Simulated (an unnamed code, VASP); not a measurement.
## MgF2: VASP beside the unnamed code

```
Mg F
1.0
    -1.65021    1.65021    3.04884
     1.65021   -1.65021    3.04884
     1.65021    1.65021   -3.04884
Mg F
1 2
Direct
  0.50000 0.50000 0.00000
  0.18239 0.18239 0.00000
  0.81761 0.81761 0.00000
```

Alike in both runs: functional PBE; k mesh 5 × 5 × 5; occupations gaussian, width 0.15 eV; no spin polarisation.

The unnamed code relaxed the structure, and its values are those at the end. VASP's run is a single point on that final structure, the one shown.

|  | VASP | unnamed code |
| --- | --- | --- |
| version | VASP 6.6.1 | unnamed code |
| potentials or method | VASP PAW PBE potentials, release 64 (Mg, F), cutoff 600 eV | scalar-relativistic, plane waves, PAW |
| valence electrons in the cell | 16 | 24 |

VASP gave:

- gap on the k mesh at the Fermi level (eV): 3.69
- least direct gap on the mesh (eV): 4.28
- pressure (GPa): -0.5
- rms of the force components (eV/Å): 0.007

Task: Which values does the unnamed code return?

Result: gap on the k mesh at the Fermi level (eV): 3.73; least direct gap on the mesh (eV): 4.32; pressure (GPa): 0.3; rms of the force components (eV/Å): 0.006.

With one functional, cell and mesh, what is left measures potentials, basis and numerics. VASP's potentials hold 16 valence electrons a cell and the unnamed code's 24, so a difference there can come from the potentials and not from the codes.

The k mesh is coarse, so the values compare programs but aren't converged.

Time and hardware:

|  | VASP | unnamed code |
| --- | --- | --- |
| wall time | not given | 38 s |
| run on | 1 core | 1 thread |
| processor | Intel Xeon Platinum 8375C (Ice Lake) | Intel Xeon at 2.5 GHz (Skylake/Cascade Lake) |
| launch command | `mpirun -np 1 vasp_std > vasp.out` | `dft run input.yaml --threads 1 --pin off --max-ram 2560MiB --backend cpu --events-out ev --progress --plain --runs-dir out` |

Each time is that of a single run on a host shared with other jobs, which can slow it. The unnamed code's time covers its whole relaxation, of 13 steps. The unnamed code was a development build.
